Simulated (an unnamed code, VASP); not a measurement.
**Two plane-wave programs on P3C**

```
CELL_PARAMETERS angstrom
-2.25526 2.25526 2.25526
2.25526 -2.25526 2.25526
2.25526 2.25526 -2.25526
ATOMIC_POSITIONS crystal
P 0.00000 0.50000 0.50000
P 0.50000 0.00000 0.50000
P 0.50000 0.50000 0.00000
C 0.00000 0.00000 0.00000
```

Change from the starting cell: species swapped into the Sb3Au type (Im-3m, No. 229).

Alike in both runs: functional PBE; dispersion D3(BJ); k mesh 14 × 14 × 14; occupations gaussian, width 0.1 eV; no spin polarisation.

The unnamed code relaxed the structure, and its values are those at the end. VASP's run is a single point on that final structure, the one shown.

|  | VASP | unnamed code |
| --- | --- | --- |
| version | VASP 6.6.1 | unnamed code |
| potentials or method | VASP PAW PBE potentials, release 64 (P, C) | scalar-relativistic, plane waves, PAW |
| plane-wave cutoff (eV) | 600 | 420 |
| valence electrons in the cell | 19 | 19 |

```tsv
	VASP	unnamed code	unnamed code less VASP
gap on the k mesh at the Fermi level (eV)	none	none	-
pressure (GPa)	-0.4	0.0	+0.39
```

A gap of «none» marks a metal or a gap that the smearing closes.

Time and hardware:

|  | unnamed code | VASP |
| --- | --- | --- |
| wall time | 53 s | not given |
| run on | 1 thread | 1 core |
| processor | Intel Xeon at 2.5 GHz (Skylake/Cascade Lake) | Intel Xeon 8481C |
| launch command | `dft run input.yaml --threads 1 --pin off --max-ram 2560MiB --backend cpu --events-out ev --progress --plain --runs-dir out` | `mpirun -np 1 vasp_std > vasp.out` |

Each run was timed once on a host shared with other jobs, which can slow it. The unnamed code's time covers its whole relaxation, of 4 steps. The unnamed code was a development build. These times show the scale of the cost.
